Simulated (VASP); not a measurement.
# Ta2N in VASP: single point with PBE+D3(BJ)

Aim: the single point of Ta2N with PBE+D3(BJ).

All numbers are computed with VASP 6.6.1; they aren't measurements. Logs are shortened: lines on timing, memory, paths and dates and some standing lists are left out, and cuts for length are marked.

## 1. The cell of the first run

The cell holds a slab with vacuum, 6 atoms: a = 3.071 Å, b = 3.071 Å, c = 22.214 Å, α = 90.00°, β = 90.00°, γ = 120.00°.

## 2. Single point, PBE+D3(BJ) (layers slid over each other)

File INCAR:

```
PREC = Accurate ; ENCUT = 520
EDIFF = 1E-6 ; ISMEAR = 0
SIGMA = 0.1 ; LREAL = False
LASPH = True ; NELM = 120
ALGO = Normal ; ISIF = 2
LWAVE = False ; LCHARG = True
LDIPOL = True ; IDIPOL = 3
DIPOL = 0.5 0.5 0.408 ; GGA = PE
IVDW = 12 ; LELF = True
LVHAR = True ; LVACPOTAV = True
NBANDS = 36 ; GGA_COMPAT = False
NELMDL = -8
```

File KPOINTS:

```
Automatic mesh
0
Gamma
  12 12 1
```

File POSCAR:

```
Ta2N
1.0
    3.0708587880      0.0000000000      0.0000000000
   -1.5354293940      2.6594417218      0.0000000000
    0.0000000000      0.0000000000     22.2140390720
Ta N
4 2
Direct
    0.3333333333      0.6666666667      0.3086795478
    0.6666666667      0.3333333333      0.2025745964
    0.5000000000      1.3333333333      0.6128574379
    0.8333333333      1.0000000000      0.5067524865
    0.0000000000      0.0000000000      0.2556270721
    0.1666666667      0.6666666667      0.5598049622
```

Potentials or basis: VASP PAW PBE potentials, release 64 (Ta_pv, N).

On the command line:

```console
$ cat potpaw_PBE.64/Ta_pv/POTCAR potpaw_PBE.64/N/POTCAR > POTCAR
$ mpirun -np 1 vasp_std > vasp.out
```

OUTCAR:

```text
PREC = Accurate
   ENCUT = 520
   EDIFF = 1E-6
   ISMEAR = 0
   LREAL = False
   LASPH = True
   NELM = 120
   ISIF = 2
   GGA = PE
   IVDW = 12
   NELMDL = -8
 IVDW          = 12

 ion  position               nearest neighbor table
   1  0.333  0.667  0.309-   5 2.13   5 2.13   5 2.13   2 2.95   2 2.95   2 2.95
   2  0.667  0.333  0.203-   5 2.13   5 2.13   5 2.13   1 2.95   1 2.95   1 2.95
   3  0.500  0.333  0.613-   6 2.13   6 2.13   6 2.13   4 2.95   4 2.95   4 2.95
   4  0.833  0.000  0.507-   6 2.13   6 2.13   6 2.13   3 2.95   3 2.95   3 2.95
   5  0.000  0.000  0.256-   1 2.13   2 2.13   1 2.13   2 2.13   2 2.13   1 2.13
   6  0.167  0.667  0.560-   3 2.13   4 2.13   4 2.13   3 2.13   3 2.13   4 2.13

  LATTYP: Found a hexagonal cell.
 ALAT       =     3.0708587880
 C/A-ratio  =     7.2338197897

  Lattice vectors:

 A1 = (   3.0708587880,   0.0000000000,   0.0000000000)
 A2 = (  -1.5354293940,   2.6594417218,   0.0000000000)
 A3 = (   0.0000000000,   0.0000000000,  22.2140390720)

Analysis of symmetry for initial positions (statically):
=====================================================================
 Subroutine PRICEL returns:
 Original cell was already a primitive cell.

 Routine SETGRP: Setting up the symmetry group for a
 hexagonal supercell.

 Subroutine GETGRP returns: Found  2 space group operations
 (whereof  1 operations were pure point group operations)
 out of a pool of 24 trial point group operations.

The static configuration has the point symmetry C_1 .
 The point group associated with its full space group is S_2 .

Analysis of symmetry for dynamics (positions and initial velocities):
=====================================================================
 Subroutine PRICEL returns:
 Original cell was already a primitive cell.

 Routine SETGRP: Setting up the symmetry group for a
 hexagonal supercell.

 Subroutine GETGRP returns: Found  2 space group operations
 (whereof  1 operations were pure point group operations)
 out of a pool of 24 trial point group operations.

The dynamic configuration has the point symmetry C_1 .
 The point group associated with its full space group is S_2 .

 Subroutine INISYM returns: Found  2 space group operations
 (whereof  1 operations are pure point group operations),
 and found     1 'primitive' translations

----------------------------------------------------------------------------------------

                                     Primitive cell

  volume of cell :     181.4169

  direct lattice vectors                    reciprocal lattice vectors
     3.070858788  0.000000000  0.000000000     0.325641805  0.188009384  0.000000000
    -1.535429394  2.659441722  0.000000000     0.000000000  0.376018768  0.000000000
[... 106 lines left out ...]
   EMIN   =  10.00;   EMAX   =-10.00  energy-range for DOS
   EFERMI =   0.00;   METHOD = LEGACY
   ISMEAR =     0;   SIGMA  =   0.10  broadening in eV -4-tet -1-fermi 0-gaus
   EFERMI_NEDOS =   21; number of points for ismear=-14 and -15
   IALGO  =     38    algorithm
   IMIX   =      4    mixing-type and parameters
     AMIX     =   0.40;   BMIX     =  1.00
     AMIX_MAG =   1.60;   BMIX_MAG =  1.00
  volume/ion in A,a.u.               =      30.24       204.04
  Fermi-wavevector in a.u.,A,eV,Ry     =   1.093067  2.065597 16.256180  1.194796
  Thomas-Fermi vector in A             =   2.229345
   LORBIT       =      0    0 simple, 1 ext, 2 COOP (PROOUT), +10 PAW based schemes
   GGA     = PE    functional components
   LHFCALC =     F    Hartree Fock is set to
   AEXX    =    0.0000 exact exchange contribution
   IVDW    =    12    specifies the selected vdW correction
   LEPSILON=     F    determine dielectric tensor
   LRPA    =     F    only Hartree local field effects (RPA)
 non-spin polarized calculation
 Gauss-broadening in eV      SIGMA  =   0.10
  energy-cutoff  :      520.00
  volume of cell :      181.42
 maximum number of plane-waves:      4916
   NGX = 11   NGY = 11   NGZ = 83

 dipolmoment           0.000000      0.000000     -0.000026 electrons x Angstroem

 number of electron      53.9999998 magnetization

 dipolmoment           0.000000      0.000000      0.000000 electrons x Angstroem

 Free energy of the ion-electron system (eV)
  ---------------------------------------------------
  ext. energy  EPLUGINS =         0.00000000
  ---------------------------------------------------
  free energy    TOTEN  =       -62.84872326 eV

  energy without entropy =      -62.82745540  energy(sigma->0) =      -62.83808933

 E-fermi :   0.7802     XC(G=0):  -7.0247

 val. band max:        0.7793283925   @ k =   0.0000   0.1667   0.0000
 cond. band min:       0.7835657161   @ k =   0.0000   0.1667   0.0000
 fundamental gap:      0.0042373237
 Fermi energy:         0.7802241651

 k-point     1 :       0.0000    0.0000    0.0000
  band No.  band energies     occupation
      1     -34.9722      2.00000
      2     -34.9712      2.00000
      3     -34.2760      2.00000
      4     -34.2749      2.00000
      5     -34.0708      2.00000
      6     -34.0708      2.00000
[... 925 lines left out ...]
     35       3.1497      0.00000
     36       3.1666      0.00000

 [... further k-points ...]

------------------------ aborting loop because EDIFF is reached ----------------------------------------

 Edisp (eV)   -1.99462

 E8    (eV) :    -0.9913

  FORCE on cell =-STRESS in cart. coord.  units (eV):
  Direction    XX          YY          ZZ          XY          YZ          ZX
  --------------------------------------------------------------------------------------
  -------------------------------------------------------------------------------------
  Total       0.18287     0.24461    -2.47962     0.07750     0.09482     0.01970
  in kB       1.61502     2.16023   -21.89870     0.68443     0.83741     0.17402
  external pressure =       -6.04 kB  Pullay stress =        0.00 kB

 VOLUME and BASIS-vectors are now :
 -----------------------------------------------------------------------------
  energy-cutoff  :      520.00
  volume of cell :      181.42
      direct lattice vectors                 reciprocal lattice vectors
     3.070858788  0.000000000  0.000000000     0.325641805  0.188009384  0.000000000
    -1.535429394  2.659441722  0.000000000     0.000000000  0.376018768  0.000000000
     0.000000000  0.000000000 22.214039072     0.000000000  0.000000000  0.045016577

 POSITION                                       TOTAL-FORCE (eV/Angst)
 -----------------------------------------------------------------------------------
     -0.00000      1.77296      6.85702        -0.022531     -0.014758      0.603791
      1.53543      0.88648      4.50000        -0.002576      0.002235     -0.078324
      1.02362      0.88648     13.61404         0.002576     -0.002235      0.078324
      2.55905      0.00000     11.25702         0.022531      0.014758     -0.603791
      0.00000      0.00000      5.67851         0.015290     -0.007487      0.064869
     -0.51181      1.77296     12.43553        -0.015290      0.007487     -0.064869
 -----------------------------------------------------------------------------------
    total drift:                                0.000000      0.000000      0.000002

  FREE ENERGIE OF THE ION-ELECTRON SYSTEM (eV)
  ---------------------------------------------------
  free  energy   TOTEN  =       -64.8433399628 eV

  energy  without entropy=      -64.8220720989  energy(sigma->0) =      -64.83270603

 vacuum level on the upper side and lower side of the slab         5.591         5.591
```

stdout:

```text
POSCAR found type information on POSCAR TaN
 POSCAR found :  2 types and       6 ions
 scaLAPACK will be used
 LDA part: xc-table for (Slater+PW92), standard interpolation
 POSCAR, INCAR and KPOINTS ok, starting setup
 FFT: planning ... GRIDC
 FFT: planning ... GRID_SOFT
 FFT: planning ... GRID
 WAVECAR not read
 entering main loop
 -----------------------------------------------------------------------------
|                                                                             |
|           W    W    AA    RRRRR   N    N  II  N    N   GGGG   !!!           |
|           W    W   A  A   R    R  NN   N  II  NN   N  G    G  !!!           |
|           W    W  A    A  R    R  N N  N  II  N N  N  G       !!!           |
|           W WW W  AAAAAA  RRRRR   N  N N  II  N  N N  G  GGG   !            |
|           WW  WW  A    A  R   R   N   NN  II  N   NN  G    G                |
|           W    W  A    A  R    R  N    N  II  N    N   GGGG   !!!           |
|                                                                             |
|     Did not find any points to average over, which means that no vacuum     |
|     field-free region was found. Please increase the size of  your cell     |
|     in the dimension of the dipole correction to obtain accurate            |
|     workfunction values.                                                    |
|                                                                             |
 -----------------------------------------------------------------------------
```

It took 14 min on 1 thread of Oxide Virtual Turin-like, shared host; peak memory 0.53 GiB.

What came out:

```yaml
Free_energy: -64.8433 eV
Largest_force: 0.604 eV/Å
Band_gap_on_the_k_mesh: zero (bands 27 and 28 overlap by 1.73 eV)
Dispersion_energy_per_atom: -0.332 eV
```

Forces on the atoms (eV/Å):
```
Ta  -0.023 -0.015  0.604
Ta  -0.003  0.002 -0.078
Ta   0.003 -0.002  0.078
Ta   0.023  0.015 -0.604
N    0.015 -0.007  0.065
N   -0.015  0.007 -0.065
```

Caveat: the cell differs from its parent crystal (layers slid over each other); spin-orbit coupling is left out, which moves the levels of the heavy elements.
